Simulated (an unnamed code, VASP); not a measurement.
# One calculation of Te, two programs

File INCAR:

```
  PREC = Accurate
  ENCUT = 520
  EDIFF = 1E-6
  ISMEAR = -1
  SIGMA = 0.05
  LREAL = F
  LASPH = T
  NELM = 60
  ALGO = Normal
  ISIF = 2
  LWAVE = F
  LCHARG = T
  GGA = RP
  LELF = T
  LVHAR = T
  NBANDS = 16
```

KPOINTS

```
Automatic mesh
0
Gamma
  7 7 5
```

The input POSCAR:

```
Te
1.0
    4.4540000000      0.0000000000      0.0000000000
   -2.2270000000      3.8572771485      0.0000000000
    0.0000000000      0.0000000000      5.9240000000
Te
3
Direct
    0.7310000000      0.7310000000      0.0000000000
    0.0000000000      0.2690000000      0.6666666667
    0.2690000000      0.0000000000      0.3333333333
```

The input input.yaml:

```yaml
crystal:
  lattice:
    - [4.454, 0.0, 0.0]
    - [-2.227, 3.8572771485, 0.0]
    - [0.0, 0.0, 5.924]
  atoms:
    - { symbol: Te, position: [0.731, 0.731, 0.0] }
    - { symbol: Te, position: [0.0, 0.269, 0.6666666667] }
    - { symbol: Te, position: [0.269, 0.0, 0.3333333333] }
hamiltonian:
  xc: rpbe
  pseudopotentials: { kind: paw }
kpoints:
  mp_grid: { grid: [7, 7, 5] }
  band_path:
    path:
      - [[0.0, 0.0, 0.0], [0.5, 0.0, 0.0], [0.3333333333, 0.3333333333, 0.0], [0.0, 0.0, 0.0], [0.0, 0.0, 0.5], [0.5, 0.0, 0.5], [0.3333333333, 0.3333333333, 0.5], [0.0, 0.0, 0.5]]
      - [[0.5, 0.0, 0.5], [0.5, 0.0, 0.0]]
      - [[0.3333333333, 0.3333333333, 0.0], [0.3333333333, 0.3333333333, 0.5]]
    npoints: 14
scf:
  occupations: { method: fermi_dirac, width: 0.05 }
  n_extra_bands: 7
output:
  forces: true
  stress: true
  eigenvalues: true
  fatbands: false
```

Alike in both runs: functional RPBE; k mesh 7 × 7 × 5; occupations fermi-dirac, width 0.05 eV; no spin polarisation.

```csv
,VASP,unnamed code
version,VASP 6.6.1,unnamed code
potentials or method,"VASP PAW PBE potentials, release 64 (Te)",unnamed-code PAW
plane-wave cutoff (eV),520,420
valence electrons in the cell,18,48
task,single point,band structure
```

|  | VASP | unnamed code | unnamed code less VASP |
| --- | --- | --- | --- |
| pressure (GPa) | 2.7 | 2.8 | +0.03 |
| traceless stress, the component that is largest in VASP (GPa) | 0.27 | 0.26 | -0.005 |
| rms of the force components (eV/Å) | 0.088 | 0.085 | -0.0026 |

VASP's potentials were made for PBE, not for RPBE. Atom by atom the forces differ by 0.003 eV/Å (rms over components). VASP's potentials hold 18 valence electrons a cell and the unnamed code's 48, so a difference there can come from the potentials and not from the codes.

Spin-orbit coupling is off throughout.

How long it took:

- unnamed code: 14 s of wall time on 2 threads of an Intel Xeon at 2.7 GHz, started by `dft run input.yaml --threads 2 --pin off --max-ram 5632MiB --backend cpu --events-out ev --progress --plain --runs-dir out`.

Each run was timed once on a host shared with other jobs, which can slow it. A time includes anything else that the run computed. The unnamed code was a development build.
